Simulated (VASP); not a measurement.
# AgPt3: single point with PBEsol

The system is AgPt3, a slab with vacuum.

```
Pt Ag
1.0
     2.77469    0.00000    0.00000
     1.38734    2.40295    0.00000
     0.00000    0.00000   32.85866
Pt Ag
6 2
Direct
  0.00000 0.00000 0.25798
  0.33333 0.33333 0.32735
  0.66667 0.66667 0.39573
  0.00000 0.00000 0.46403
  0.33333 0.33333 0.53284
  0.66667 0.66667 0.60243
  0.00000 0.00000 0.67363
  0.33333 0.33333 0.74602
```

```yaml
Program: VASP 6.6.1
Task: single point
Functional: PBEsol
Potentials_or_basis: VASP PAW PBE potentials, release 64 (Pt, Ag)
Cutoff: 400 eV
k_mesh: 18 × 18 × 1
Occupations: gaussian, width 0.1 eV
Spin: no spin polarisation
```

```
Largest force          : 0.020 eV/Å
Band gap on the k mesh : zero (bands 41 and 42 overlap by 5.23 eV)
```

Forces on the atoms (eV/Å):
```
Pt   0.000  0.000  0.020
Pt   0.000  0.000 -0.005
Pt   0.000  0.000 -0.002
Pt   0.000  0.000  0.002
Pt   0.000  0.000  0.001
Pt   0.000  0.000 -0.005
Ag   0.000  0.000 -0.004
Ag   0.000  0.000 -0.007
```

Levels at points of the mesh, in eV from the Fermi level:
| k point | band 38 | band 39 | band 40 | band 41 | band 42 | band 43 | band 44 | band 45 |
| --- | --- | --- | --- | --- | --- | --- | --- | --- |
| (0.00, 0.00, 0.00) | -1.62 | -1.62 | -1.34 | -1.34 | -0.86 | -0.86 | -0.37 | -0.34 |
| (0.50, 0.00, 0.00) | 0.22 | 0.33 | 0.42 | 0.57 | 1.15 | 1.63 | 1.91 | 2.41 |

It took 24 min on 1 thread of Oxide Virtual Turin-like Processor, on a shared host, peak memory 0.35 GiB.

Caveat: the PAW data sets were made with another functional, which shifts forces and pressure a little; spin-orbit coupling is left out, which moves the levels of the heavy elements.
